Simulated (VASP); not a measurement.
Set up this calculation in VASP 6.6.1, as the native input.

```yaml
Task: single point
Functional: PBE
Potentials_or_basis: VASP PAW PBE potentials, release 64 (Pb_d, S, Se)
Cutoff: 520 eV
k_mesh: 12 × 12 × 1
Occupations: fermi-dirac, width 0.02 eV
Spin: no spin polarisation
Dipole_correction: yes
Further_INCAR_settings: ALGO = Normal; EDIFF = 1e-06; NBANDS = 20
```

The structure of PbSeS lies in POSCAR:

```
PbSeS
1.0
    3.8024350133      0.0000000000      0.0000000000
   -1.9012175066      3.2930053177      0.0000000000
    0.0000000000      0.0000000000     30.6034323592
Pb S Se
1 1 1
Direct
    0.3333333333      0.6666666667      0.2963727763
    0.6666666667      0.3333333333      0.3494938654
    0.6666666667      0.3333333333      0.2363873383
```

The input as run:

INCAR

```
SYSTEM = PbSeS
PREC = Accurate
ENCUT = 520
EDIFF = 1E-6
ISMEAR = -1
SIGMA = 0.02
LREAL = .False.
LASPH = .True.
NELM = 80
ALGO = Normal
ISIF = 2
LWAVE = .False.
LCHARG = .True.
LDIPOL = .True.
IDIPOL = 3
DIPOL = 0.5 0.5 0.294
GGA = PE
LELF = .True.
LVHAR = .True.
LVACPOTAV = .True.
NBANDS = 20
```

KPOINTS

```
regular mesh
0
Gamma
  12 12 1
  0 0 0
```

Potentials or basis: VASP PAW PBE potentials, release 64 (Pb_d, S, Se).

Run with:

```console
$ cat potpaw_PBE.64/Pb_d/POTCAR potpaw_PBE.64/S/POTCAR potpaw_PBE.64/Se/POTCAR > POTCAR
$ mpirun -np 1 vasp_std > vasp.out
```

It gave:

* Largest force: 0.351 eV/Å
* Band gap on the k mesh: zero (bands 13 and 14 overlap by 0.31 eV)

Caveat: spin-orbit coupling is left out, which moves the levels of the heavy elements.

Wall time 3 min on 1 thread of Intel(R) Xeon(R) Platinum 8488C (Sapphire Rapids) (shared host), peak memory 0.55 GiB.
